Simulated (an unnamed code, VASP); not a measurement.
PbF2: VASP beside the unnamed code

```xyz
3
Lattice="0.0000 3.0589 2.8808 3.0589 0.0000 2.8808 3.0589 3.0589 0.0000" Properties=species:S:1:pos:R:3 pbc="T T T"
Pb    0.0000    0.0000    0.0000
F     1.5295    1.5295    1.4404
F     4.5884    4.5884    4.3211
```

Change from the starting cell: strain +0.030 along x and y, -0.030 along z, atoms carried along.

Alike in both runs: task single point; functional PBE; dispersion D3(BJ); k mesh 8 × 8 × 8; occupations gaussian, width 0.05 eV; no spin polarisation.

```csv
,VASP,unnamed code
version,VASP 6.6.1,unnamed code
potentials or method,"VASP PAW PBE potentials, release 64 (Pb_d, F)","scalar-relativistic, plane waves, PAW"
plane-wave cutoff (eV),520,420
valence electrons in the cell,28,28
```

|  | VASP | unnamed code | unnamed code less VASP |
| --- | --- | --- | --- |
| gap on the k mesh at the Fermi level (eV) | 4.21 | 4.21 | +0.004 |
| least direct gap on the mesh (eV) | 4.49 | 4.49 | +0.003 |
| pressure (GPa) | -1.5 | -1.2 | +0.21 |
| traceless stress, the component that is largest in VASP (GPa) | 2.12 | 2.12 | 0.000 |

Spin-orbit coupling is off throughout.

Run times:

- unnamed code: 3.2 s of wall time on 1 thread (processor not recorded), started by `dft run input.yaml --threads 1 --pin off --max-ram 1228MiB --backend cpu --events-out ev --progress --plain --runs-dir out`.

Each time is that of a single run on a shared host, so it is rough. A time includes anything else that the run computed. The unnamed code was a development build. These times show the scale of the cost.
